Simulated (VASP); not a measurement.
# SiW3 in VASP: single point with PBE

Aim: the single point of SiW3 with PBE.

All numbers are computed with VASP 6.6.1; they aren't measurements. Logs are shortened: lines on timing, memory, paths and dates and some standing lists are left out, and cuts for length are marked.

## 1. The cell of the first run

The cell holds a slab with vacuum, 4 atoms: a = 2.757 Å, b = 2.757 Å, c = 19.856 Å, α = 90.00°, β = 90.00°, γ = 109.47°.

## 2. Single point, PBE

Contents of INCAR:

```
PREC     = Accurate       # precision mode
ENCUT    = 400            # plane-wave cutoff, eV
EDIFF    = 1E-6           # SCF threshold, eV
ISMEAR   = 0              # smearing method
SIGMA    = 0.1            # smearing width, eV
LREAL    = False          # projectors in reciprocal space
LASPH    = True           # aspherical terms in the spheres
NELM     = 120            # most SCF steps
ALGO     = Normal         # electronic algorithm
ISIF     = 2              # what is computed and relaxed
LWAVE    = False          # write WAVECAR
LCHARG   = False          # write CHGCAR
LDIPOL   = True         
IDIPOL   = 3            
DIPOL    = 0.5 0.5 0.369
GGA      = PE             # functional
NBANDS   = 31             # bands
GGA_COMPAT= False        
NELMDL   = -8
```

Contents of KPOINTS:

```
Automatic mesh
0
Gamma
  10 10 1
```

Contents of POSCAR:

```
SiW3
1.0
    2.7571643582      0.0000000000      0.0000000000
   -0.9190547861      2.5994794860      0.0000000000
    0.0000000000      0.0000000000     19.8562161274
W Si
3 1
Direct
    0.5000000000      0.5000000000      0.2014482505
    0.0000000000      0.0000000000      0.3111437109
    0.5000000000      0.5000000000      0.4208362799
    0.5000000000      0.6666666667      0.5443572169
```

Potentials or basis: VASP PAW PBE potentials, release 64 (W_sv, Si).

On the command line:

```
$ cat potpaw_PBE.64/W_sv/POTCAR potpaw_PBE.64/Si/POTCAR > POTCAR
$ mpirun -np 1 vasp_std > vasp.out
```

OUTCAR:

```text
PREC = Accurate
   ENCUT = 400
   EDIFF = 1E-6
   ISMEAR = 0
   LREAL = False
   LASPH = True
   NELM = 120
   ISIF = 2
   GGA = PE
   NELMDL = -8

 ion  position               nearest neighbor table
   1  0.500  0.500  0.201-   2 2.70   2 2.70   2 3.13   2 3.13
   2  0.000  0.000  0.311-   3 2.70   3 2.70   1 2.70   1 2.70   3 3.13   3 3.13   1 3.13   1 3.13

   3  0.500  0.500  0.421-   4 2.50   2 2.70   2 2.70   2 3.13   2 3.13
   4  0.500  0.667  0.544-   3 2.50

  LATTYP: Found a base centered orthorhombic cell.
 ALAT       =     3.1836991688
 B/A-ratio  =     1.4142135624
 C/A-ratio  =     6.2368380537

  Lattice vectors:

 A1 = (   2.7571643582,   0.0000000000,   0.0000000000)
 A2 = (  -0.9190547861,   2.5994794860,   0.0000000000)
 A3 = (   0.0000000000,   0.0000000000,  19.8562161274)

Analysis of symmetry for initial positions (statically):
=====================================================================
 Subroutine PRICEL returns:
 Original cell was already a primitive cell.

 Routine SETGRP: Setting up the symmetry group for a
 base centered orthorhombic supercell.

 Subroutine GETGRP returns: Found  1 space group operations
 (whereof  1 operations were pure point group operations)
 out of a pool of  8 trial point group operations.

The static configuration has the point symmetry C_1 .

Analysis of symmetry for dynamics (positions and initial velocities):
=====================================================================
 Subroutine PRICEL returns:
 Original cell was already a primitive cell.

 Routine SETGRP: Setting up the symmetry group for a
 base centered orthorhombic supercell.

 Subroutine GETGRP returns: Found  1 space group operations
 (whereof  1 operations were pure point group operations)
 out of a pool of  8 trial point group operations.

The dynamic configuration has the point symmetry C_1 .

 Subroutine INISYM returns: Found  1 space group operations
 (whereof  1 operations are pure point group operations),
 and found     1 'primitive' translations

----------------------------------------------------------------------------------------

                                     Primitive cell

  volume of cell :     142.3133

  direct lattice vectors                    reciprocal lattice vectors
     2.757164358  0.000000000  0.000000000     0.362691472  0.128230800  0.000000000
    -0.919054786  2.599479486  0.000000000     0.000000000  0.384692399  0.000000000
     0.000000000  0.000000000 19.856216127     0.000000000  0.000000000  0.050362063

  length of vectors
     2.757164358  2.757164358 19.856216127     0.384692399  0.384692399  0.050362063

  position of ions in fractional coordinates (direct lattice)
     0.500000000  0.500000000  0.201448251
     0.000000000  0.000000000  0.311143711
     0.500000000  0.500000000  0.420836280
     0.500000000  0.666666667  0.544357217

  ion indices of the primitive-cell ions
   primitive index   ion index
                 1           1
                 2           2
                 3           3
                 4           4

----------------------------------------------------------------------------------------

 KPOINTS: Automatic mesh

Automatic generation of k-mesh.
 Grid dimensions read from file:
 generate k-points for:   10   10    1

 Generating k-lattice:

  Cartesian coordinates                     Fractional coordinates (reciprocal lattice)
     0.036269147  0.012823080  0.000000000     0.100000000  0.000000000  0.000000000
     0.000000000  0.038469240  0.000000000     0.000000000  0.100000000  0.000000000
     0.000000000  0.000000000  0.050362063     0.000000000  0.000000000  1.000000000

  Length of vectors
     0.038469240  0.038469240  0.050362063

  Shift w.r.t. Gamma in fractional coordinates (k-lattice)
     0.000000000  0.000000000  0.000000000

 Subroutine IBZKPT returns following result:
 ===========================================

 Found     52 irreducible k-points:

 Following reciprocal coordinates:
            Coordinates               Weight
  0.000000  0.000000  0.000000      1.000000
  0.100000  0.000000  0.000000      2.000000
  0.000000  0.100000  0.000000      2.000000
  0.200000  0.000000  0.000000      2.000000
  0.000000  0.200000  0.000000      2.000000
  0.300000  0.000000  0.000000      2.000000
[... 16 lines left out ...]
 -0.300000  0.100000  0.000000      2.000000
  0.100000 -0.300000  0.000000      2.000000
 [... further k-points ...]
   k-points           NKPTS =     52   k-points in BZ     NKDIM =     52   number of bands    NBANDS=     31
   number of dos      NEDOS =    301   number of ions     NIONS =      4
   total plane-waves  NPLWV =  45360
   dimension x,y,z NGX =    18 NGY =   18 NGZ =  140
   dimension x,y,z NGXF=    36 NGYF=   36 NGZF=  280
   ions per type =               3   1
   NGX,Y,Z   is equivalent  to a cutoff of  10.85, 10.85, 11.72 a.u.
   NGXF,Y,Z  is equivalent  to a cutoff of  21.71, 21.71, 23.44 a.u.
 SYSTEM =  unknown system
   PREC   = accura    normal or accurate (medium, high low for compatibility)
   ISTART =      0    job   : 0-new  1-cont  2-samecut
   ICHARG =      2    charge: 1-file 2-atom 10-const
   ISPIN  =      1    spin polarized calculation?
   LNONCOLLINEAR =      F non collinear calculations
   LSORBIT =      F    spin-orbit coupling
   LASPH  =      T    aspherical Exc in radial PAW
   ENCUT  =  400.0 eV  29.40 Ry    5.42 a.u.   4.50  4.50 32.38*2*pi/ulx,y,z
   NELM   =    120;   NELMIN=  2; NELMDL= -8     # of ELM steps
   EDIFF  = 0.1E-05   stopping-criterion for ELM
   LREAL  =      F    real-space projection
   EDIFFG = 0.1E-04   stopping-criterion for IOM
   NSW    =      0    number of steps for IOM
   IBRION =     -1    ionic relax: 0-MD 1-quasi-New 2-CG
   NFREE  =      0    steps in history (QN), initial steepest desc. (CG)
   ISIF   =      2    stress and relaxation
   ISYM   =      2    0-nonsym 1-usesym 2-fastsym
   POTIM  = 0.5000    time-step for ionic-motion
   TEBEG  =    0.0;   TEEND  =   0.0 temperature during run
   PSTRESS=    0.0 pullay stress
   NELECT =      46.0000    total number of electrons
   NUPDOWN=      -1.0000    fix difference up-down
   EMIN   =  10.00;   EMAX   =-10.00  energy-range for DOS
   EFERMI =   0.00;   METHOD = LEGACY
   ISMEAR =     0;   SIGMA  =   0.10  broadening in eV -4-tet -1-fermi 0-gaus
   EFERMI_NEDOS =   21; number of points for ismear=-14 and -15
   IALGO  =     38    algorithm
   IMIX   =      4    mixing-type and parameters
     AMIX     =   0.40;   BMIX     =  1.00
     AMIX_MAG =   1.60;   BMIX_MAG =  1.00
  volume/ion in A,a.u.               =      35.58       240.09
  Fermi-wavevector in a.u.,A,eV,Ry     =   1.123515  2.123136 17.174447  1.262286
  Thomas-Fermi vector in A             =   2.260182
   LORBIT       =      0    0 simple, 1 ext, 2 COOP (PROOUT), +10 PAW based schemes
   GGA     = PE    functional components
   LHFCALC =     F    Hartree Fock is set to
   AEXX    =    0.0000 exact exchange contribution
   IVDW    =     0    specifies the selected vdW correction
   LEPSILON=     F    determine dielectric tensor
   LRPA    =     F    only Hartree local field effects (RPA)
 non-spin polarized calculation
 Gauss-broadening in eV      SIGMA  =   0.10
  energy-cutoff  :      400.00
  volume of cell :      142.31
 maximum number of plane-waves:      2629
 NGX is ok and might be reduce to    18
   NGX =  9   NGY =  9   NGZ = 65

 dipolmoment           0.000000      0.000000      0.002684 electrons x Angstroem

 number of electron      46.0000011 magnetization

 dipolmoment           0.000000      0.000000     -0.003354 electrons x Angstroem

 Free energy of the ion-electron system (eV)
  ---------------------------------------------------
  ext. energy  EPLUGINS =         0.00000000
  ---------------------------------------------------
  free energy    TOTEN  =       -41.43096389 eV

  energy without entropy =      -41.41489420  energy(sigma->0) =      -41.42292905

 E-fermi :   2.1535     XC(G=0):  -6.8092

 val. band max:        2.1517314433   @ k =   0.2000   0.4000   0.0000
 cond. band min:       2.1771979133   @ k =   0.1000  -0.2000   0.0000
 fundamental gap:      0.0254664701
 Fermi energy:         2.1534844358

 k-point     1 :       0.0000    0.0000    0.0000
  band No.  band energies     occupation
      1     -71.9049      2.00000
      2     -71.7468      2.00000
      3     -71.6727      2.00000
      4     -36.5918      2.00000
      5     -36.0584      2.00000
      6     -35.8756      2.00000
[... 23 lines left out ...]
     30       4.8453      0.00000
     31       5.2240      0.00000

 k-point     2 :       0.1000    0.0000    0.0000
  band No.  band energies     occupation
      1     -71.8973      2.00000
      2     -71.7417      2.00000
      3     -71.6676      2.00000
      4     -36.5664      2.00000
      5     -36.1108      2.00000
      6     -35.8617      2.00000
[... 23 lines left out ...]
     30       5.0076      0.00000
     31       5.3393      0.00000

 k-point     3 :       0.0000    0.1000    0.0000
  band No.  band energies     occupation
      1     -71.8973      2.00000
      2     -71.7417      2.00000
      3     -71.6676      2.00000
      4     -36.5664      2.00000
      5     -36.1107      2.00000
      6     -35.8612      2.00000
[... 23 lines left out ...]
     30       5.0069      0.00000
     31       5.3405      0.00000

 k-point     4 :       0.2000    0.0000    0.0000
  band No.  band energies     occupation
      1     -71.8774      2.00000
      2     -71.7285      2.00000
      3     -71.6542      2.00000
      4     -36.5032      2.00000
      5     -36.2590      2.00000
      6     -35.8915      2.00000
[... 635 lines left out ...]
     30       6.0767      0.00000
     31       6.4953      0.00000

 k-point    23 :      -0.3000    0.1000    0.0000
  band No.  band energies     occupation
      1     -71.8535      2.00000
      2     -71.7079      2.00000
      3     -71.6332      2.00000
      4     -36.4622      2.00000
      5     -36.3900      2.00000
      6     -36.0296      2.00000
[... 23 lines left out ...]
     30       5.0304      0.00000
     31       5.4278      0.00000

 k-point    24 :       0.1000   -0.3000    0.0000
  band No.  band energies     occupation
      1     -71.8535      2.00000
      2     -71.7079      2.00000
      3     -71.6332      2.00000
      4     -36.4613      2.00000
      5     -36.3894      2.00000
      6     -36.0204      2.00000
[... 23 lines left out ...]
     30       5.0325      0.00000
     31       5.4059      0.00000

 [... further k-points ...]

------------------------ aborting loop because EDIFF is reached ----------------------------------------

 vacuum level on the upper side and lower side of the slab       (xc-potential included)        -0.242        -0.213

  FORCE on cell =-STRESS in cart. coord.  units (eV):
  Direction    XX          YY          ZZ          XY          YZ          ZX
  --------------------------------------------------------------------------------------
  -------------------------------------------------------------------------------------
  Total       -3.4267365     -3.3338891      1.4048460     -0.5814264      1.4519598     -0.7837268
  in kB      -38.5785368    -37.5332520     15.8158942     -6.5457560     16.3463066     -8.8232732
  external PRESSURE =     -20.0986315 kB  Pullay stress =       0.0000000 kB

 VOLUME and BASIS-vectors are now :
 -----------------------------------------------------------------------------
  energy-cutoff  :      400.00
  volume of cell :      142.31
      direct lattice vectors                 reciprocal lattice vectors
     2.757164358  0.000000000  0.000000000     0.362691472  0.128230800  0.000000000
    -0.919054786  2.599479486  0.000000000     0.000000000  0.384692399  0.000000000
     0.000000000  0.000000000 19.856216127     0.000000000  0.000000000  0.050362063

 POSITION                                       TOTAL-FORCE (eV/Angst)
 -----------------------------------------------------------------------------------
      0.91905      1.29974      4.00000         0.011908      0.018936      0.130723
      0.00000      0.00000      6.17814         0.026121     -0.092188     -0.916224
      0.91905      1.29974      8.35622         0.237113     -0.470696      0.778641
      0.76588      1.73299     10.80887        -0.275142      0.543948      0.006860
 -----------------------------------------------------------------------------------
    total drift:                               -0.000025      0.000106     -0.000127

  FREE ENERGIE OF THE ION-ELECTRON SYSTEM (eV)
  ---------------------------------------------------
  free  energy   TOTEN  =       -41.4309638938 eV

  energy  without entropy=      -41.4148942028  energy(sigma->0) =      -41.42292905

 vacuum level on the upper side and lower side of the slab         6.696         6.754
```

Wall time 4.7 min (1 thread of Intel Xeon 8481C, shared host); peak memory 0.27 GiB.

Results:

```yaml
Free_energy: -41.4310 eV
Largest_force: 0.940 eV/Å
Band_gap_on_the_k_mesh: zero (bands 23 and 24 overlap by 1.25 eV)
```

Forces in eV/Å, atoms in the order of the input:
```
W    0.012  0.019  0.131
W    0.026 -0.092 -0.916
W    0.237 -0.471  0.779
Si  -0.275  0.544  0.007
```

Levels at points of the mesh, in eV from the Fermi level:
| k point | band 19 | band 20 | band 21 | band 22 | band 23 | band 24 | band 25 | band 26 | band 27 | band 28 |
| --- | --- | --- | --- | --- | --- | --- | --- | --- | --- | --- |
| (0.00, 0.00, 0.00) | -2.09 | -1.24 | -1.20 | -0.89 | -0.54 | 0.37 | 1.81 | 1.96 | 2.03 | 2.34 |
| (0.50, 0.00, 0.00) | -2.98 | -2.27 | -1.57 | 0.13 | 0.31 | 1.36 | 1.93 | 2.13 | 2.27 | 2.89 |
| (0.00, 0.50, 0.00) | -2.98 | -2.36 | -1.53 | -0.23 | 0.73 | 1.41 | 2.01 | 2.09 | 2.27 | 2.92 |
| (0.50, 0.50, 0.00) | -2.78 | -2.45 | -0.27 | 0.27 | 0.63 | 1.43 | 2.04 | 2.25 | 2.66 | 3.86 |

Caveat: spin-orbit coupling is left out, which moves the levels of the heavy elements.

The gap in the log of VASP goes by the Fermi energy; the results here count the filled bands.